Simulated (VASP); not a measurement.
Input of a VASP 6.6.1 run:

INCAR

```
  ALGO = Normal
  EDIFF = 1E-8
  ENCUT = 520
  GGA = PS
  ISIF = 2
  ISMEAR = -1
  LASPH = T
  LCHARG = F
  LEFG = T
  LREAL = F
  LWAVE = F
  NBANDS = 16
  NELM = 60
  PREC = Accurate
  SIGMA = 0.01
```

The input KPOINTS:

```
k-points
0
Gamma
  9 9 9
```

File POSCAR:

```
AgCl
1.0
    3.4453816320      0.0000000000      0.0000000000
    0.0000000000      3.4453816320      0.0000000000
    0.0000000000      0.0000000000      3.4453816320
Ag Cl
1 1
Direct
    0.0000000000      0.0000000000      0.0000000000
    0.5000000000      0.5000000000      0.5000000000
```

Potentials or basis: VASP PAW PBE potentials, release 64 (Ag, Cl).

The run is started by

```console
$ cat potpaw_PBE.64/Ag/POTCAR potpaw_PBE.64/Cl/POTCAR > POTCAR
$ mpirun -np 1 vasp_std > vasp.out
```

**Question.** Estimate the band gap on the k mesh.

**Answer.** 0.44 eV (least direct gap 1.90 eV).

**Question.** Predict the pressure.

**Answer.** -5.1 GPa.

Caveat: the cell stands under tension; semilocal functionals underestimate gaps, and a narrow one can read as zero; the PAW data sets were made with another functional, which shifts forces and pressure a little; an odd mesh through Γ misses points on the zone boundary, where band edges can lie.

The VASP run behind this (2 atoms in its input) needed 9.9 s of wall time on one MPI rank of Intel Xeon 6975P-C (Granite Rapids). The host was shared, so the time is rough.
